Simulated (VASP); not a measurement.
Runs of VASP 6.6.1 on SiNi3. The structure is that of space group Pm-3m (No. 221), or close to it. The cells are those of the table. 

```csv
cell,further INCAR settings,gap on the mesh (eV),pressure (GPa)
"a = 3.357, b = 3.357, c = 3.564 Å, 4 atoms",ALGO = Fast; EDIFF = 1e-06; NBANDS = 25,none,8.6
"a = 3.409, b = 3.409, c = 3.513 Å, 4 atoms",ALGO = Fast; EDIFF = 1e-07; NBANDS = 25,none,(a)
"a = 3.409, b = 3.409, c = 3.492 Å, 4 atoms",ALGO = Fast; EDIFF = 1e-06; NBANDS = 25,none,5.4
"a = 3.357, b = 3.357, c = 3.524 Å, 4 atoms",ALGO = Fast; EDIFF = 1e-06; NBANDS = 25,none,11.5
```

Alike in all rows: task single point; level PBEsol; potentials or basis VASP PAW PBE potentials, release 64 (Si, Ni); no spin polarisation; k mesh 16 × 16 × 16; cutoff (eV) 520; smearing gaussian 0.1 eV.

Question: Fill in the values left out.

Answer: (a) 4.0.

Caveats: the PAW data sets were made with another functional, which shifts forces and pressure a little; the stress differs along the axes, from 0 to 13 GPa (at least some runs); the stress differs along the axes, from 0 to 6 GPa (at least some runs); the cell stands under pressure (at least some runs); the stress differs along the axes, from 5 to 15 GPa (at least some runs).

A gap of «none» marks levels without a gap at the run's occupations.

Cost: 4 timed runs behind this (PBEsol single point; inputs of 4 atoms) needed 5.5 to 9.4 min of wall time each, on one MPI rank of virtual AMD Turin. Launch command: `mpirun -np 1 vasp_std > vasp.out`. The hosts were shared with other jobs, which can slow a run.
